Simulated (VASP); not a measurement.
Input of a VASP 6.6.1 run:

File INCAR:

```
SYSTEM = In2SbAs
ALGO     = Normal         ! electronic algorithm
EDIFF    = 1E-6           ! SCF threshold, eV
ENCUT    = 520            ! plane-wave cutoff, eV
GGA      = PE             ! functional
ISIF     = 2              ! what is computed and relaxed
ISMEAR   = -1             ! smearing method
LASPH    = .TRUE.         ! aspherical terms in the spheres
LCHARG   = .FALSE.        ! write CHGCAR
LREAL    = .FALSE.        ! projectors in reciprocal space
LWAVE    = .FALSE.        ! write WAVECAR
NBANDS   = 26             ! bands
NELM     = 60             ! most SCF steps
PREC     = Accurate       ! precision mode
SIGMA    = 0.02           ! smearing width, eV
```

The input KPOINTS:

```
k-points
0
G
  4 4 4
  0 0 0
```

The input POSCAR:

```
In2SbAs
1.0
    4.4824182406      0.0000000000      0.0000000000
    0.0000000000      4.4824182406      0.0000000000
    0.0000000000      0.0000000000      6.3331213927
As In Sb
1 2 1
Direct
    0.0000000000      0.0000000000      0.0000000000
    0.0000000000      0.5000000000      0.7668656609
    0.5000000000      0.0000000000      0.2331343391
    0.5000000000      0.5000000000      0.5000000000
```

Potentials or basis: VASP PAW PBE potentials, release 64 (As, In_d, Sb).

Run with:

```bash
$ cat potpaw_PBE.64/As/POTCAR potpaw_PBE.64/In_d/POTCAR potpaw_PBE.64/Sb/POTCAR > POTCAR
$ mpirun -np 1 vasp_std > vasp.out
```

Task: Estimate the pressure.

Result: 1.8 GPa.

Task: Estimate the band gap on the k mesh.

Result: Zero (filled and empty bands touch).

Task: What does it give for the largest force?

Result: 0.007 eV/Å.

Forces in eV/Å, atoms in the order of the input:
```
As   0.000  0.000  0.000
In   0.000  0.000  0.007
In   0.000  0.000 -0.007
Sb   0.000  0.000  0.000
```

Caveat: semilocal functionals underestimate gaps, so a narrow gap can read as zero; spin-orbit coupling is left out, which moves the levels of the heavy elements.

Cost: the PBE single point behind this (4 atoms in its input) needed 1.8 min on one MPI rank of Intel Xeon 8259CL. The host was shared, so the time is rough.
